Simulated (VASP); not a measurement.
C: elastic constants with LDA

C:

```xyz
2
Lattice="0.0000 1.7634 1.7634 1.7634 0.0000 1.7634 1.7634 1.7634 0.0000" Properties=species:S:1:pos:R:3 pbc="T T T"
C     1.7634    1.7634    1.7634
C     2.6452    2.6452    2.6452
```

- Program: VASP 6.6.1
- Task: elastic constants
- Functional: LDA
- Potentials or basis: VASP PAW LDA potentials, release 64 (C)
- Cutoff: 600 eV
- k mesh: 10 × 10 × 10
- Occupations: gaussian, width 0.01 eV
- Spin: no spin polarisation
- Dipole correction: no
- Ions in elastic constants: relaxed
- Further INCAR settings: ALGO = Normal; EDIFF = 1e-08; IBRION = 6; POTIM = 0.015; NSW = 1; ISIF = 3

- Elastic constants C11, C12, C44: 1114, 156, 600 GPa
- Voigt bulk modulus: 475 GPa
- Highest phonon frequency at Γ: 1332 cm⁻¹

Phonon frequencies in cm⁻¹ (negative: imaginary):
| q point | frequencies |
| --- | --- |
| (0.000, 0.000, 0.000) | 0 0 0 1332 1332 1332 |

Elastic tensor in Voigt notation (GPa, in the Cartesian axes of the cell as first typed):
```
1114  156  156    0    0    0
 156 1114  156    0    0    0
 156  156 1114    0    0    0
   0    0    0  600    0    0
   0    0    0    0  600    0
   0    0    0    0    0  600
```

Clamped-ion elastic tensor (GPa):
```
1114  156  156    0    0    0
 156 1114  156    0    0    0
 156  156 1114    0    0    0
   0    0    0  608    0    0
   0    0    0    0  608    0
   0    0    0    0    0  608
```

Run time: 110 s on 1 thread of Intel(R) Xeon(R) Platinum 8259CL CPU @ 2.50GHz (Skylake/Cascade Lake) (shared host), peak memory 0.15 GiB.

Pressure term: the cell is under a pressure of 2.8 GPa, the mean of the first three numbers on OUTCAR's first "in kB" line. With IBRION = 6, VASP's tables follow a convention in which the nine constants of the upper-left block (C11, C12, …, C33) lack the cell's pressure, while stability, moduli and sound speeds follow from the slopes of stress against strain, which include it. So 2.8 GPa was added to those nine, and the others, such as C44, are unchanged. That makes C11 1114 GPa in place of 1111, and the Voigt bulk modulus 475 GPa in place of 472.

Caveat: the cell is under stress, which shifts elastic constants.
